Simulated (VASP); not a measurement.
Set up this calculation in VASP 6.6.1, as the native input.

```yaml
Task: single point
Functional: PBE
Potentials_or_basis: VASP PAW PBE potentials, release 64 (Al, As)
Cutoff: 500 eV
k_mesh: 4 × 4 × 4
Occupations: gaussian, width 0.2 eV
Spin: no spin polarisation
Dipole_correction: no
Further_INCAR_settings: ALGO = Normal; EDIFF = 1e-06; NBANDS = 19
```

The structure of Al5As lies in POSCAR:

```
Al5As
1.0
    2.7388391025      1.5812694931      4.8497049936
   -2.7388391025      1.5812694931      4.8497049936
    0.0000000000     -3.1625389862      4.8497049936
Al As
5 1
Direct
    0.0000000000      0.0000000000      0.5000000000
    0.5000000000      0.0000000000      0.0000000000
    0.0000000000      0.5000000000      0.0000000000
    0.6735528929      0.6735528929      0.6735528929
    0.3264471071      0.3264471071      0.3264471071
    0.5000000000      0.5000000000      0.5000000000
```

The cell was generated, and may not be a known phase.

The input as run:

INCAR

```
ALGO = Normal
EDIFF = 1E-6
ENCUT = 500
GGA = PE
GGA_COMPAT = F
ISIF = 2
ISMEAR = 0
LASPH = T
LCHARG = F
LREAL = F
LWAVE = F
NBANDS = 19
NELM = 120
PREC = Accurate
SIGMA = 0.2
```

KPOINTS

```
k-points
0
Gamma
  4 4 4
```

Potentials or basis: VASP PAW PBE potentials, release 64 (Al, As).

Command:

```sh
$ cat potpaw_PBE.64/Al/POTCAR potpaw_PBE.64/As/POTCAR > POTCAR
$ mpirun -np 1 vasp_std > vasp.out
```

It gave:

| Item | Value |
| --- | --- |
| Pressure | 0.3 GPa |
| Largest force | 0.024 eV/Å |
| Band gap on the k mesh | zero (bands 10 and 11 overlap by 0.96 eV) |

Run time: 32 s on 1 thread of Intel Xeon 8481C, with other jobs on the host, peak memory 0.24 GiB.
